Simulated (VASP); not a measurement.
Wanted: the native input for a VASP 6.6.1 run.

| Quantity | Value |
| --- | --- |
| Task | single point |
| Functional | r2SCAN |
| Potentials or basis | VASP PAW PBE potentials, release 64 (In_d) |
| Cutoff | 520 eV |
| k mesh | 9 × 9 × 13 |
| Occupations | fermi-dirac, width 0.1 eV |
| Spin | no spin polarisation |
| Dipole correction | no |
| Further INCAR settings | ALGO = Normal; EDIFF = 1e-06; NBANDS = 26 |

Crystal: In.

```xyz
3
Lattice="5.3117 0.0000 0.0000 -2.6559 4.6001 0.0000 0.0000 0.0000 3.2857" Properties=species:S:1:pos:R:3 pbc="T T T"
In    2.6559    4.6001    0.0000
In    0.0000    3.0667    1.6429
In    2.6559    1.5334    1.6429
```

This isn't the form of In at room conditions, which is tetragonal.

One way to write it, as run:

POSCAR

```
In
1.0
    5.3117120716      0.0000000000      0.0000000000
   -2.6558560358      4.6000775916      0.0000000000
    0.0000000000      0.0000000000      3.2857379772
In
3
Direct
    1.0000000000      1.0000000000      0.0000000000
    0.3333333333      0.6666666667      0.5000000000
    0.6666666667      0.3333333333      0.5000000000
```

INCAR.step1

```
SYSTEM = In
  ALGO = Normal
  EDIFF = 1E-4
  ENCUT = 520
  GGA = PE
  ISMEAR = -1
  LASPH = .TRUE.
  LCHARG = .FALSE.
  LREAL = .FALSE.
  LWAVE = .TRUE.
  NBANDS = 26
  NELM = 100
  PREC = Accurate
  SIGMA = 0.1
```

INCAR.step2

```
SYSTEM = In
  ALGO = Normal
  EDIFF = 1E-6
  ENCUT = 520
  ISIF = 2
  ISMEAR = -1
  ISTART = 1
  LASPH = .TRUE.
  LCHARG = .FALSE.
  LMIXTAU = .TRUE.
  LREAL = .FALSE.
  LWAVE = .FALSE.
  METAGGA = R2SCAN
  NBANDS = 26
  NELM = 100
  PREC = Accurate
  SIGMA = 0.1
```

KPOINTS

```
k-points
0
G
  9 9 13
  0 0 0
```

Potentials or basis: VASP PAW PBE potentials, release 64 (In_d).

The run is started by

```sh
$ cat potpaw_PBE.64/In_d/POTCAR > POTCAR
$ cp INCAR.step1 INCAR
$ mpirun -np 1 vasp_std > vasp.out
$ cp INCAR.step2 INCAR
$ mpirun -np 1 vasp_std > vasp.out
```

It gave:

```json
{
  "Pressure": "0.2 GPa",
  "Band gap on the k mesh": "zero (an odd number of electrons rules out a gap without spin polarisation)"
}
```

Caveat: the PAW data sets were made with another functional, which shifts forces and pressure a little; spin-orbit coupling is left out, which moves the levels of the heavy elements.

Wall time 14 min on 1 thread of Oxide Virtual Turin-like Processor, with other jobs on the host, peak memory 0.25 GiB.
